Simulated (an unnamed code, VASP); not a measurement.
**WSe2 in VASP and in the unnamed code**

The input INCAR:

```
SYSTEM = WSe2
ALGO = Normal
DIPOL = 0.5 0.5 0.407
EDIFF = 1E-6
ENCUT = 520
GGA = PE
IDIPOL = 3
ISIF = 2
ISMEAR = 0
IVDW = 12
LASPH = .TRUE.
LCHARG = .FALSE.
LDIPOL = .TRUE.
LREAL = .FALSE.
LWAVE = .FALSE.
NBANDS = 35
NELM = 60
PREC = Accurate
SIGMA = 0.05
```

KPOINTS

```
k-points
0
G
  9 9 1
  0 0 0
```

POSCAR

```
WSe2
1.0
    3.2854929709      0.0000000000      0.0000000000
   -1.6427464855      2.8453203767      0.0000000000
    0.0000000000      0.0000000000     24.2386466774
Se W
4 2
Direct
    0.3333333333      0.6666666667      0.1856539294
    0.3333333333      0.6666666667      0.3246601777
    0.4444444444      0.5555555556      0.4900984571
    0.4444444444      0.5555555556      0.6291047054
    0.6666666667      0.3333333333      0.2551570536
    0.1111111111      0.8888888889      0.5596015813
```

Input for the unnamed code:

```yaml
crystal:
  lattice:
    - [3.2854929709, 0.0, 0.0]
    - [-1.6427464855, 2.8453203767, 0.0]
    - [0.0, 0.0, 24.2386466774]
  atoms:
    - { symbol: Se, position: [0.3333333333, 0.6666666667, 0.1856539294] }
    - { symbol: W, position: [0.6666666667, 0.3333333333, 0.2551570536] }
    - { symbol: Se, position: [0.3333333333, 0.6666666667, 0.3246601777] }
    - { symbol: Se, position: [0.4444444444, 0.5555555556, 0.4900984571] }
    - { symbol: W, position: [0.1111111111, 0.8888888889, 0.5596015813] }
    - { symbol: Se, position: [0.4444444444, 0.5555555556, 0.6291047054] }
basis:
  ecutwfc: 420
kpoints:
  mp_grid: { grid: [9, 9, 1] }
hamiltonian:
  xc: pbe
  pseudopotentials: { kind: paw, paw: { folder: soft_1 } }
  dispersion: d3bj
scf:
  occupations: { method: gaussian, width: 0.05 }
output:
  forces: true
  eigenvalues: true
  write_density: true
  write_potential: true
  elf: true
  volumetric_format: npy
efield:
  axis: 3
  dipole_correction: true
  ramp_width: 0.04
```

Alike in both runs: task single point; functional PBE; dispersion D3(BJ); k mesh 9 × 9 × 1; occupations gaussian, width 0.05 eV; no spin polarisation.

|  | VASP | unnamed code |
| --- | --- | --- |
| version | VASP 6.6.1 | unnamed code |
| potentials or method | VASP PAW PBE potentials, release 64 (Se, W_sv) | scalar-relativistic, plane waves, PAW |
| plane-wave cutoff (eV) | 520 | 420 |
| valence electrons in the cell | 52 | 92 |

|  | VASP | unnamed code | unnamed code less VASP |
| --- | --- | --- | --- |
| gap on the k mesh at the Fermi level (eV) | 1.60 | 1.60 | -0.001 |
| least direct gap on the mesh (eV) | 1.66 | 1.67 | +0.004 |
| rms of the force components (eV/Å) | 0.042 | 0.025 | -0.0172 |

VASP's potentials hold 52 valence electrons a cell and the unnamed code's 92, so a difference there can come from the potentials and not from the codes. The unnamed code's warnings: xc potential rough in thin density.

Spin-orbit coupling is off throughout.

Cost of the runs:

|  | VASP | unnamed code |
| --- | --- | --- |
| wall time | not given | 39 s |
| run on | 1 core | 2 threads |
| processor | AMD EPYC 9R45 (Zen 5) | Arm Neoverse N1 |
| launch command | `mpirun -np 1 vasp_std > vasp.out` | `dft run input.yaml --threads 2 --pin off --max-ram 6144MiB --backend cpu --events-out ev --progress --plain --runs-dir out` |

Each time is that of a single run on a host shared with other jobs, which can slow it. A run may also have computed things that aren't shown. The unnamed code was a development build.
